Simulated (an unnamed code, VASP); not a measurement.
NiO in VASP and in the unnamed code

The input POSCAR:

```
NiO
1.0
    2.0942984958      2.0942984958      0.0000000000
   -2.0942984958      2.0942984958      0.0000000000
    0.0000000000      0.0000000000      4.1048250518
Ni O
2 2
Direct
    0.0000000000      0.0000000000      0.0000000000
    0.5000000000      0.5000000000      0.5000000000
    0.5000000000      0.5000000000      0.0000000000
    0.0000000000      0.0000000000      0.5000000000
```

INCAR.step1

```
PREC = Accurate
ENCUT = 520
ISMEAR = 0
SIGMA = 0.02
LREAL = False
LASPH = True
NELM = 150
ISPIN = 2
MAGMOM = 1.83 1.83 0.32 0.32
LMAXMIX = 4
NBANDS = 28
GGA = PE
ALGO = Normal
EDIFF = 1E-4
LWAVE = True
LCHARG = False
```

INCAR.step2

```
PREC = Accurate
ENCUT = 520
EDIFF = 1E-6
ISMEAR = 0
SIGMA = 0.02
LREAL = False
LASPH = True
NELM = 150
ALGO = Normal
ISIF = 2
LWAVE = False
LCHARG = False
ISPIN = 2
MAGMOM = 1.83 1.83 0.32 0.32
LORBIT = 11
LMAXMIX = 4
METAGGA = R2SCAN
LMIXTAU = True
NBANDS = 28
ISTART = 1
```

File KPOINTS:

```
regular mesh
0
Gamma
  10 10 8
```

Input for the unnamed code:

```yaml
crystal:
  lattice:
    - [2.0942984958, 2.0942984958, 0.0]
    - [-2.0942984958, 2.0942984958, 0.0]
    - [0.0, 0.0, 4.1048250518]
  atoms:
    - { symbol: Ni, position: [0.0, 0.0, 0.0], spin: 1.83 }
    - { symbol: Ni, position: [0.5, 0.5, 0.5], spin: 1.83 }
    - { symbol: O, position: [0.5, 0.5, 0.0], spin: 0.32 }
    - { symbol: O, position: [0.0, 0.0, 0.5], spin: 0.32 }
basis:
  ecutwfc: 500
kpoints:
  mp_grid: { grid: [10, 10, 8] }
  band_path: { path: [VBM, CBM], npoints: 2 }
hamiltonian:
  xc: r2scan
scf:
  occupations: { method: gaussian, width: 0.02 }
output:
  forces: true
  stress: true
  eigenvalues: true
  populations: true
magnetization:
  spin_polarized: true
checkpoint:
  read: start.run
  write: ck
  compress: false
  write_wavefunctions: false
  write_every: 100000
```

Alike in both runs: task single point; functional r2SCAN; k mesh 10 × 10 × 8; occupations gaussian, width 0.02 eV; collinear spin.

|  | VASP | unnamed code |
| --- | --- | --- |
| version | VASP 6.6.1 | unnamed code |
| potentials or method | VASP PAW PBE potentials, release 64 (Ni, O) | scalar-relativistic, plane waves, PAW |
| plane-wave cutoff (eV) | 520 | 500 |
| valence electrons in the cell | 32 | 48 |

|  | VASP | unnamed code | unnamed code less VASP |
| --- | --- | --- | --- |
| gap on the k mesh at the Fermi level (eV) | 0.56 | 0.64 | +0.082 |
| least direct gap on the mesh (eV) | 1.55 | 1.63 | +0.075 |
| pressure (GPa) | 4.8 | 4.7 | -0.05 |
| traceless stress, the component that is largest in VASP (GPa) | 3.99 | 3.93 | -0.064 |
| net moment per atom (μB) | 1.00 | 1.00 | 0.000 |
| size of the moment on the site where the two differ most (μB) | 1.69 | 1.66 | -0.030 |

VASP's potentials were made for PBE, not for r2SCAN. Site moments also hang on the region over which each program counts them. VASP's potentials hold 32 valence electrons a cell and the unnamed code's 48, so a difference there can come from the potentials and not from the codes. The unnamed code's warnings: stability check not made.

Time and hardware:

- unnamed code: 66 s of wall time on 1 thread of an Intel Xeon Platinum 8259CL (Skylake/Cascade Lake), started by `dft run input.yaml --threads 1 --pin off --max-ram 2560MiB --backend cpu --events-out ev --progress --plain --runs-dir out`.

Each time is that of a single run on a host shared with other jobs, which can slow it. A time includes anything else that the run computed. The unnamed code was a development build.
